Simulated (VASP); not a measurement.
# GdO: single point with PBE

GdO:

```xyz
4
Lattice="0.0000 5.4000 5.4000 2.7000 0.0000 2.7000 2.7000 2.7000 0.0000" Properties=species:S:1:pos:R:3 pbc="T T T"
Gd    0.0000    0.0000    0.0000
Gd    0.0000    2.7000    2.7000
O     1.3500    1.3500    1.3500
O     1.3500    4.0500    4.0500
```

| Property | Result |
| --- | --- |
| Program | VASP 6.6.1 |
| Task | single point |
| Functional | PBE |
| Potentials or basis | VASP PAW PBE potentials, release 64 (Gd, O) |
| Cutoff | 600 eV |
| k mesh | 9 × 9 × 9 |
| Occupations | fermi-dirac, width 0.1 eV |
| Spin | collinear spin, ferromagnetic start |
| Starting moments | [8.4, 8.4, 0.0, 0.0] μB |

```
Pressure                                              : -0.5 GPa
Net moment                                            : 15.05 μB per cell
Site moments                                          : Gd +6.85; O -0.02 μB
Valence electrons inside the program's atomic spheres : Gd 15.22; O 4.99
```

Levels at points of the mesh, in eV from the Fermi level:
Spin up:
```
           k point  band 29  band 30  band 31  band 32  band 33  band 34
(0.00, 0.00, 0.00)    -4.45    -4.45    -2.17     0.22     2.47     2.47
```
Spin down:
```tsv
k point	band 14	band 15	band 16	band 17	band 18	band 19
(0.00, 0.00, 0.00)	-5.17	-5.17	-5.14	-1.41	0.20	0.39
```

It took 24 min on 1 thread of Intel(R) Xeon(R) Platinum 8259CL CPU @ 2.50GHz (Skylake/Cascade Lake) (shared host), peak memory 0.62 GiB.

Caveat: spin-orbit coupling is left out, which moves the levels of the heavy elements; semilocal functionals describe open f shells poorly, which spoils levels, moments and volumes. The state reached can hang on the start; a lower one may exist.
